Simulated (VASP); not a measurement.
Input of a VASP 6.6.1 run:

File INCAR:

```
SYSTEM = CoSn
PREC     = Accurate       ! precision mode
ENCUT    = 520            ! plane-wave cutoff, eV
EDIFF    = 1E-6           ! SCF threshold, eV
ISMEAR   = 0              ! smearing method
SIGMA    = 0.1            ! smearing width, eV
LREAL    = .FALSE.        ! projectors in reciprocal space
LASPH    = .TRUE.         ! aspherical terms in the spheres
NELM     = 80             ! most SCF steps
ALGO     = Fast           ! electronic algorithm
ISIF     = 2              ! what is computed and relaxed
LWAVE    = .FALSE.        ! write WAVECAR
LCHARG   = .FALSE.        ! write CHGCAR
GGA      = PS             ! functional
NBANDS   = 44             ! bands
```

File KPOINTS:

```
regular mesh
0
G
  12 12 8
  0 0 0
```

Contents of POSCAR:

```
CoSn
1.0
    5.5328987612      0.0000000000      0.0000000000
   -2.7664493806      4.7916308837      0.0000000000
    0.0000000000      0.0000000000      4.4185801989
Co Sn
3 3
Direct
    0.0000000000      0.5000000000      0.0000000000
    0.5000000000      0.5000000000      0.0000000000
    0.5000000000      0.0000000000      0.0000000000
    0.6666666667      0.3333333333      0.5000000000
    0.3333333333      0.6666666667      0.5000000000
    0.0000000000      0.0000000000      0.0000000000
```

Potentials or basis: VASP PAW PBE potentials, release 64 (Co, Sn_d).

Launch:

```console
$ cat potpaw_PBE.64/Co/POTCAR potpaw_PBE.64/Sn_d/POTCAR > POTCAR
$ mpirun -np 1 vasp_std > vasp.out
```

(1) What does it give for the band gap on the k mesh?

(2) What does it give for the pressure?

## Answers

(1) zero (an odd number of electrons rules out a gap without spin polarisation).

(2) -16.7 GPa.

Caveat: the cell differs from its parent crystal (equal strain along all axes, cell held: +6.0 %); the cell stands under tension; the PAW data sets were made with another functional, which shifts forces and pressure a little; spin-orbit coupling is left out, which moves the levels of the heavy elements; the run has no spin polarisation.

Cost: a run of the PBEsol single point behind this (6 atoms in its input) needed 8.3 min of wall time on one MPI rank of Intel Xeon Platinum 8488C (Sapphire Rapids). The host was shared, so the time is rough.
